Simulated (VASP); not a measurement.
# Bi2Se3 in VASP: notebook

The runs below take Bi2Se3 through single point, with PBE.

Program: VASP 6.6.1. These are calculated values, not measurements. Logs are shortened: lines on timing, memory, paths and dates and some standing lists are left out, and cuts for length are marked.

## Step 1: The cell of the first run

The cell holds a slab with vacuum, 10 atoms: a = 4.190 Å, b = 4.190 Å, c = 32.457 Å, α = 90.00°, β = 90.00°, γ = 120.00°.

## Step 2: Single point, PBE

The input, INCAR:

```
PREC     = Accurate       # precision mode
ENCUT    = 400            # plane-wave cutoff, eV
EDIFF    = 1E-6           # SCF threshold, eV
ISMEAR   = 0              # smearing method
SIGMA    = 0.05           # smearing width, eV
LREAL    = False          # projectors in reciprocal space
LASPH    = True           # aspherical terms in the spheres
NELM     = 120            # most SCF steps
ALGO     = Normal         # electronic algorithm
ISIF     = 2              # what is computed and relaxed
LWAVE    = False          # write WAVECAR
LCHARG   = False          # write CHGCAR
LDIPOL   = True         
IDIPOL   = 3            
DIPOL    = 0.5 0.5 0.500
GGA      = PE             # functional
NBANDS   = 59             # bands
GGA_COMPAT= False        
NELMDL   = -8
```

The input, KPOINTS:

```
regular mesh
0
Gamma
  9 9 1
```

The input, POSCAR:

```
Bi2Se3
1.0
    4.1904203048      0.0000000000      0.0000000000
   -2.0952101524      3.6290104365      0.0000000000
    0.0000000000      0.0000000000     32.4569294678
Se Bi
6 4
Direct
    0.0000000000      0.0000000000      0.2310754629
    0.6666666667      0.3333333333      0.3392696265
    0.3333333333      0.6666666667      0.4474637901
    0.6666666667      0.3333333333      0.5525362099
    0.3333333333      0.6666666667      0.6607303735
    0.0000000000      0.0000000000      0.7689245371
    0.3333333333      0.6666666667      0.2791829649
    0.0000000000      0.0000000000      0.3993562881
    0.0000000000      0.0000000000      0.6006437119
    0.6666666667      0.3333333333      0.7208170351
```

Potentials or basis: VASP PAW PBE potentials, release 64 (Se, Bi_d).

Command:

```console
cat potpaw_PBE.64/Se/POTCAR potpaw_PBE.64/Bi_d/POTCAR > POTCAR
mpirun -np 1 vasp_std > vasp.out
```

OUTCAR:

```text
PREC = Accurate
   ENCUT = 400
   EDIFF = 1E-6
   ISMEAR = 0
   LREAL = False
   LASPH = True
   NELM = 120
   ISIF = 2
   GGA = PE
   NELMDL = -8

 ion  position               nearest neighbor table
   1  0.000  0.000  0.231-   7 2.88   7 2.88   7 2.88
   2  0.667  0.333  0.339-   7 3.11   8 3.11   7 3.11   8 3.11   8 3.11   7 3.11
   3  0.333  0.667  0.447-   8 2.88   8 2.88   8 2.88
   4  0.667  0.333  0.553-   9 2.88   9 2.88   9 2.88
   5  0.333  0.667  0.661-  10 3.11   9 3.11  10 3.11   9 3.11   9 3.11  10 3.11
   6  0.000  0.000  0.769-  10 2.88  10 2.88  10 2.88
   7  0.333  0.667  0.279-   1 2.88   1 2.88   1 2.88   2 3.11   2 3.11   2 3.11
   8  0.000  0.000  0.399-   3 2.88   3 2.88   3 2.88   2 3.11   2 3.11   2 3.11
   9  0.000  0.000  0.601-   4 2.88   4 2.88   4 2.88   5 3.11   5 3.11   5 3.11
  10  0.667  0.333  0.721-   6 2.88   6 2.88   6 2.88   5 3.11   5 3.11   5 3.11

  LATTYP: Found a hexagonal cell.
 ALAT       =     4.1904203048
 C/A-ratio  =     7.7455069198

  Lattice vectors:

 A1 = (   4.1904203048,   0.0000000000,   0.0000000000)
 A2 = (  -2.0952101524,   3.6290104365,   0.0000000000)
 A3 = (   0.0000000000,   0.0000000000,  32.4569294678)

Analysis of symmetry for initial positions (statically):
=====================================================================
 Subroutine PRICEL returns:
 Original cell was already a primitive cell.

 Routine SETGRP: Setting up the symmetry group for a
 hexagonal supercell.

 Subroutine GETGRP returns: Found 12 space group operations
 (whereof 12 operations were pure point group operations)
 out of a pool of 24 trial point group operations.

The static configuration has the point symmetry D_3d.

Analysis of symmetry for dynamics (positions and initial velocities):
=====================================================================
 Subroutine PRICEL returns:
 Original cell was already a primitive cell.

 Routine SETGRP: Setting up the symmetry group for a
 hexagonal supercell.

 Subroutine GETGRP returns: Found 12 space group operations
 (whereof 12 operations were pure point group operations)
 out of a pool of 24 trial point group operations.

The dynamic configuration has the point symmetry D_3d.

 Subroutine INISYM returns: Found 12 space group operations
 (whereof 12 operations are pure point group operations),
 and found     1 'primitive' translations

----------------------------------------------------------------------------------------

                                     Primitive cell

  volume of cell :     493.5751

  direct lattice vectors                    reciprocal lattice vectors
     4.190420305  0.000000000  0.000000000     0.238639546  0.137778606  0.000000000
    -2.095210152  3.629010437  0.000000000     0.000000000  0.275557212  0.000000000
     0.000000000  0.000000000 32.456929468     0.000000000  0.000000000  0.030810062

  length of vectors
     4.190420305  4.190420305 32.456929468     0.275557212  0.275557212  0.030810062

  position of ions in fractional coordinates (direct lattice)
     0.000000000  0.000000000  0.231075463
     0.666666667  0.333333333  0.339269626
     0.333333333  0.666666667  0.447463790
     0.666666667  0.333333333  0.552536210
     0.333333333  0.666666667  0.660730374
     0.000000000  0.000000000  0.768924537
     0.333333333  0.666666667  0.279182965
     0.000000000  0.000000000  0.399356288
     0.000000000  0.000000000  0.600643712
     0.666666667  0.333333333  0.720817035

  ion indices of the primitive-cell ions
   primitive index   ion index
                 1           1
                 2           2
                 3           3
                 4           4
                 5           5
                 6           6
                 7           7
                 8           8
                 9           9
                10          10

----------------------------------------------------------------------------------------

 KPOINTS: regular mesh

Automatic generation of k-mesh.
 Grid dimensions read from file:
 generate k-points for:    9    9    1

 Generating k-lattice:

  Cartesian coordinates                     Fractional coordinates (reciprocal lattice)
     0.026515505  0.015308734  0.000000000     0.111111111  0.000000000  0.000000000
     0.000000000  0.030617468  0.000000000     0.000000000  0.111111111  0.000000000
     0.000000000  0.000000000  0.030810062     0.000000000  0.000000000  1.000000000

  Length of vectors
     0.030617468  0.030617468  0.030810062

  Shift w.r.t. Gamma in fractional coordinates (k-lattice)
     0.000000000  0.000000000  0.000000000

 Subroutine IBZKPT returns following result:
 ===========================================

 Found     12 irreducible k-points:

 Following reciprocal coordinates:
            Coordinates               Weight
  0.000000  0.000000  0.000000      1.000000
  0.111111 -0.000000  0.000000      6.000000
  0.222222  0.000000  0.000000      6.000000
  0.333333  0.000000  0.000000      6.000000
  0.444444  0.000000  0.000000      6.000000
  0.111111  0.111111  0.000000      6.000000
  0.222222  0.111111  0.000000     12.000000
  0.333333  0.111111  0.000000     12.000000
  0.444444  0.111111  0.000000      6.000000
  0.222222  0.222222  0.000000      6.000000
  0.333333  0.222222  0.000000     12.000000
  0.333333  0.333333  0.000000      2.000000
   k-points           NKPTS =     12   k-points in BZ     NKDIM =     12   number of bands    NBANDS=     59
   number of dos      NEDOS =    301   number of ions     NIONS =     10
   total plane-waves  NPLWV = 169344
   dimension x,y,z NGX =    28 NGY =   28 NGZ =  216
   dimension x,y,z NGXF=    56 NGYF=   56 NGZF=  432
   ions per type =               6   4
   NGX,Y,Z   is equivalent  to a cutoff of  11.11, 11.11, 11.06 a.u.
   NGXF,Y,Z  is equivalent  to a cutoff of  22.22, 22.22, 22.13 a.u.
 SYSTEM =  unknown system
   PREC   = accura    normal or accurate (medium, high low for compatibility)
   ISTART =      0    job   : 0-new  1-cont  2-samecut
   ICHARG =      2    charge: 1-file 2-atom 10-const
   ISPIN  =      1    spin polarized calculation?
   LNONCOLLINEAR =      F non collinear calculations
   LSORBIT =      F    spin-orbit coupling
   LASPH  =      T    aspherical Exc in radial PAW
   ENCUT  =  400.0 eV  29.40 Ry    5.42 a.u.   6.83  6.83 52.93*2*pi/ulx,y,z
   NELM   =    120;   NELMIN=  2; NELMDL= -8     # of ELM steps
   EDIFF  = 0.1E-05   stopping-criterion for ELM
   LREAL  =      F    real-space projection
   EDIFFG = 0.1E-04   stopping-criterion for IOM
   NSW    =      0    number of steps for IOM
   IBRION =     -1    ionic relax: 0-MD 1-quasi-New 2-CG
   NFREE  =      0    steps in history (QN), initial steepest desc. (CG)
   ISIF   =      2    stress and relaxation
   ISYM   =      2    0-nonsym 1-usesym 2-fastsym
   POTIM  = 0.5000    time-step for ionic-motion
   TEBEG  =    0.0;   TEEND  =   0.0 temperature during run
   PSTRESS=    0.0 pullay stress
   NELECT =      96.0000    total number of electrons
   NUPDOWN=      -1.0000    fix difference up-down
   EMIN   =  10.00;   EMAX   =-10.00  energy-range for DOS
   EFERMI =   0.00;   METHOD = LEGACY
   ISMEAR =     0;   SIGMA  =   0.05  broadening in eV -4-tet -1-fermi 0-gaus
   EFERMI_NEDOS =   21; number of points for ismear=-14 and -15
   IALGO  =     38    algorithm
   IMIX   =      4    mixing-type and parameters
     AMIX     =   0.40;   BMIX     =  1.00
     AMIX_MAG =   1.60;   BMIX_MAG =  1.00
  volume/ion in A,a.u.               =      49.36       333.08
  Fermi-wavevector in a.u.,A,eV,Ry     =   0.948522  1.792447 12.241085  0.899694
  Thomas-Fermi vector in A             =   2.076719
   LORBIT       =      0    0 simple, 1 ext, 2 COOP (PROOUT), +10 PAW based schemes
   GGA     = PE    functional components
   LHFCALC =     F    Hartree Fock is set to
   AEXX    =    0.0000 exact exchange contribution
   IVDW    =     0    specifies the selected vdW correction
   LEPSILON=     F    determine dielectric tensor
   LRPA    =     F    only Hartree local field effects (RPA)
 non-spin polarized calculation
 Gauss-broadening in eV      SIGMA  =   0.05
  energy-cutoff  :      400.00
  volume of cell :      493.58
 maximum number of plane-waves:      8998
 NGX is ok and might be reduce to    28

 dipolmoment           0.000000      0.000000     -0.000000 electrons x Angstroem

 number of electron      95.9999979 magnetization

 dipolmoment           0.000000      0.000000      0.000000 electrons x Angstroem

 Free energy of the ion-electron system (eV)
  ---------------------------------------------------
  ext. energy  EPLUGINS =         0.00000000
  ---------------------------------------------------
  free energy    TOTEN  =       -40.45999144 eV

  energy without entropy =      -40.45999144  energy(sigma->0) =      -40.45999144

 E-fermi :   0.2464     XC(G=0):  -5.9676

 val. band max:       -0.0108649612   @ k =   0.2222   0.0000   0.0000
 cond. band min:       0.7742844240   @ k =   0.0000   0.0000   0.0000
 fundamental gap:      0.7851493852
 Fermi energy:         0.2463538794

 k-point     1 :       0.0000    0.0000    0.0000
  band No.  band energies     occupation
      1     -22.6020      2.00000
      2     -22.6020      2.00000
      3     -22.6020      2.00000
      4     -22.6020      2.00000
      5     -22.6001      2.00000
      6     -22.6001      2.00000
[... 51 lines left out ...]
     58       3.0499      0.00000
     59       3.0679      0.00000

 k-point     2 :       0.1111   -0.0000    0.0000
  band No.  band energies     occupation
      1     -22.6033      2.00000
      2     -22.6033      2.00000
      3     -22.6012      2.00000
      4     -22.6012      2.00000
      5     -22.5994      2.00000
      6     -22.5994      2.00000
[... 616 lines left out ...]
      3     -22.6040      2.00000
      4     -22.6040      2.00000
      5     -22.6010      2.00000
      6     -22.6010      2.00000
[... 51 lines left out ...]
     58       4.6867      0.00000
     59       4.6877      0.00000

------------------------ aborting loop because EDIFF is reached ----------------------------------------

 vacuum level on the upper side and lower side of the slab       (xc-potential included)        -0.063        -0.063

  FORCE on cell =-STRESS in cart. coord.  units (eV):
  Direction    XX          YY          ZZ          XY          YZ          ZX
  --------------------------------------------------------------------------------------
  -------------------------------------------------------------------------------------
  Total       -0.1646954     -0.1646954     -0.0439408      0.0000000      0.0000000      0.0000000
  in kB       -0.5346121     -0.5346121     -0.1426348      0.0000000      0.0000000      0.0000000
  external PRESSURE =      -0.4039530 kB  Pullay stress =       0.0000000 kB

 VOLUME and BASIS-vectors are now :
 -----------------------------------------------------------------------------
  energy-cutoff  :      400.00
  volume of cell :      493.58
      direct lattice vectors                 reciprocal lattice vectors
     4.190420305  0.000000000  0.000000000     0.238639546  0.137778606  0.000000000
    -2.095210152  3.629010437  0.000000000     0.000000000  0.275557212  0.000000000
     0.000000000  0.000000000 32.456929468     0.000000000  0.000000000  0.030810062

 POSITION                                       TOTAL-FORCE (eV/Angst)
 -----------------------------------------------------------------------------------
      0.00000      0.00000      7.50000        -0.000000      0.000000      0.005119
      2.09521      1.20967     11.01165         0.000000      0.000000      0.003357
     -0.00000      2.41934     14.52330         0.000000      0.000000      0.015691
      2.09521      1.20967     17.93363        -0.000000      0.000000     -0.015691
     -0.00000      2.41934     21.44528        -0.000000     -0.000000     -0.003357
      0.00000      0.00000     24.95693         0.000000     -0.000000     -0.005119
     -0.00000      2.41934      9.06142        -0.000000     -0.000000     -0.014220
      0.00000      0.00000     12.96188         0.000000     -0.000000     -0.010844
      0.00000      0.00000     19.49505        -0.000000      0.000000      0.010844
      2.09521      1.20967     23.39551         0.000000      0.000000      0.014220
 -----------------------------------------------------------------------------------
    total drift:                                0.000000      0.000000      0.000000

  FREE ENERGIE OF THE ION-ELECTRON SYSTEM (eV)
  ---------------------------------------------------
  free  energy   TOTEN  =       -40.4599914361 eV

  energy  without entropy=      -40.4599914361  energy(sigma->0) =      -40.45999144

 vacuum level on the upper side and lower side of the slab         5.929         5.929
```

Run time: 9.6 min. Hardware: 1 thread of Oxide Virtual Turin-like, shared host; peak memory 0.48 GiB.

What came out:

| Property | Result |
| --- | --- |
| Free energy | -40.4600 eV |
| Largest force | 0.016 eV/Å |
| Band gap on the k mesh | 0.79 eV (least direct gap 0.83 eV) |

Forces on the atoms (eV/Å):
```
Se   0.000  0.000  0.005
Se   0.000  0.000  0.003
Se   0.000  0.000  0.016
Se   0.000  0.000 -0.016
Se   0.000  0.000 -0.003
Se   0.000  0.000 -0.005
Bi   0.000  0.000 -0.014
Bi   0.000  0.000 -0.011
Bi   0.000  0.000  0.011
Bi   0.000  0.000  0.014
```

Levels at points of the mesh, in eV from the valence-band top:
```tsv
k point	band 44	band 45	band 46	band 47	band 48	band 49	band 50	band 51	band 52	band 53
(0.00, 0.00, 0.00)	-0.65	-0.65	-0.61	-0.54	-0.05	0.79	0.85	2.08	2.08	2.11
```

Caveat: spin-orbit coupling is left out, which moves the levels of the heavy elements.

## Step 3: Single point, PBE

The input, INCAR:

```
  PREC = Accurate
  ENCUT = 400
  EDIFF = 1E-6
  ISMEAR = 0
  SIGMA = 0.05
  LREAL = F
  LASPH = T
  NELM = 120
  ALGO = Normal
  ISIF = 2
  LWAVE = F
  LCHARG = F
  LDIPOL = T
  IDIPOL = 3
  DIPOL = 0.5 0.5 0.500
  GGA = PE
  NBANDS = 59
  GGA_COMPAT = F
  NELMDL = -8
```

The input, KPOINTS:

```
Automatic mesh
0
Gamma
  9 9 1
```

The input, POSCAR:

```
Bi2Se3
1.0
    4.1904203048      0.0000000000      0.0000000000
   -2.0952101524      3.6290104365      0.0000000000
    0.0000000000      0.0000000000     32.4569294678
Se Bi
6 4
Direct
    0.0000000000      0.0000000000      0.2310021562
    0.6666666667      0.3333333333      0.3391703817
    0.3333333333      0.6666666667      0.4474010789
    0.6666666667      0.3333333333      0.5525988696
    0.3333333333      0.6666666667      0.6608359094
    0.0000000000      0.0000000000      0.7689979677
    0.3333333333      0.6666666667      0.2790217594
    0.0000000000      0.0000000000      0.3992608276
    0.0000000000      0.0000000000      0.6007358268
    0.6666666667      0.3333333333      0.7209752228
```

Potentials or basis: VASP PAW PBE potentials, release 64 (Se, Bi_d).

Command:

```console
cat potpaw_PBE.64/Se/POTCAR potpaw_PBE.64/Bi_d/POTCAR > POTCAR
mpirun -np 1 vasp_std > vasp.out
```

It took 10 min on 1 thread of Oxide Virtual Turin-like, shared host; peak memory 0.48 GiB.

It converged, with:

| Quantity | Value |
| --- | --- |
| Free energy | -40.4600 eV |
| Largest force | 0.011 eV/Å |
| Band gap on the k mesh | 0.79 eV (least direct gap 0.83 eV) |

Forces in eV/Å, atoms in the order of the input:
```
Se   0.000  0.000 -0.011
Se   0.000  0.000  0.000
Se   0.000  0.000  0.010
Se   0.000  0.000 -0.010
Se   0.000  0.000  0.000
Se   0.000  0.000  0.011
Bi   0.000  0.000  0.008
Bi   0.000  0.000 -0.008
Bi   0.000  0.000  0.008
Bi   0.000  0.000 -0.008
```

Levels at points of the mesh, in eV from the valence-band top:
| k point | band 45 | band 46 | band 47 | band 48 | band 49 | band 50 | band 51 | band 52 |
| --- | --- | --- | --- | --- | --- | --- | --- | --- |
| (0.00, 0.00, 0.00) | -0.65 | -0.61 | -0.55 | -0.05 | 0.79 | 0.85 | 2.08 | 2.08 |

Caveat: spin-orbit coupling is left out, which moves the levels of the heavy elements.
